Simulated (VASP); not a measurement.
F:

```xyz
4
Lattice="3.3275 -1.8466 0.0000 3.3275 1.8466 0.0000 0.0000 0.0000 6.6183" Properties=species:S:1:pos:R:3 pbc="T T T"
F     3.3275   -1.5218    0.6212
F     3.3275   -0.3247    3.9304
F     3.3275    0.3247    2.6879
F     3.3275    1.5218    5.9971
```

```yaml
Program: VASP 6.6.1
Task: relaxation of cell and atoms
Functional: PBEsol
Potentials_or_basis: VASP PAW PBE potentials, release 64 (F)
Cutoff: 600 eV
k_mesh: 8 × 8 × 4
Occupations: gaussian, width 0.02 eV
Spin: no spin polarisation
```

At the start: pressure 0.3 GPa; volume 20.33 Å³/atom.

Where does the relaxation end?

Over 83 steps the energy falls by 12.4 meV/atom and the volume is 15.30 Å³/atom (-24.8 %); space group Cmce (No. 64, to 0.1 Å) before and after.

The path:
```
step  energy change (eV)  largest force (eV/Å)  pressure (GPa)  volume (Å³)
   1              0.0000                0.4140            0.35        81.33
   4             -0.0043                0.0170           -0.41        81.44
   7             -0.0177                0.0323           -0.37        76.56
  10             -0.0347                0.2221            0.42        67.25
  13             -0.0366                0.0958            0.32        64.94
  16             -0.0369                0.0350            0.15        64.59
  19             -0.0385                0.0709           -0.19        65.78
  22             -0.0390                0.0411           -0.18        66.44
  25             -0.0399                0.0131           -0.18        66.98
  28             -0.0407                0.0607           -0.14        67.52
  31             -0.0423                0.0353           -0.26        67.30
  34             -0.0434                0.1300           -0.62        66.57
  37             -0.0450                0.1014           -0.49        65.79
  40             -0.0480                0.0273            0.06        62.69
  43             -0.0481                0.0229           -0.05        62.51
  46             -0.0482                0.0097            0.04        61.90
  49             -0.0483                0.0224            0.03        61.71
  52             -0.0485                0.0673           -0.10        61.51
  55             -0.0491                0.0162            0.03        61.03
  58             -0.0492                0.0015            0.12        60.55
  61             -0.0492                0.0023            0.10        60.56
  64             -0.0493                0.0193            0.03        60.69
  67             -0.0493                0.0302            0.00        60.76
  70             -0.0493                0.0222            0.01        60.91
  73             -0.0493                0.0052            0.08        61.04
  76             -0.0494                0.0021            0.08        60.97
  79             -0.0494                0.0247           -0.01        61.01
  82             -0.0495                0.0145            0.01        61.09
  83             -0.0495                0.0026            0.03        61.18
```

Final structure:
```cif
data_structure
_symmetry_space_group_name_H-M 'P 1'
_symmetry_Int_Tables_number 1
_cell_length_a 3.2921
_cell_length_b 3.2921
_cell_length_c 6.4132
_cell_angle_alpha 90.000
_cell_angle_beta 90.000
_cell_angle_gamma 61.675
_cell_volume 61.18
loop_
_atom_site_label
_atom_site_type_symbol
_atom_site_fract_x
_atom_site_fract_y
_atom_site_fract_z
_atom_site_occupancy
F1 F 0.90416 0.09584 0.09817 1
F2 F 0.59584 0.40416 0.59817 1
F3 F 0.40416 0.59584 0.40183 1
F4 F 0.09584 0.90416 0.90183 1
```

Caveat: the volume moved by over 15 % at a fixed basis, so the end points are rough; this functional lacks dispersion, which holds the molecules together, so the pressure and a relaxed volume are unreliable; the PAW data sets were made with another functional, which shifts forces and pressure a little.

Run time: the PBEsol cell relaxation behind this (4 atoms in its input) took 56 min of wall time on one MPI rank of virtual AMD Turin. Command: `mpirun -np 1 vasp_std > vasp.out`. The host was shared, so the time is rough.
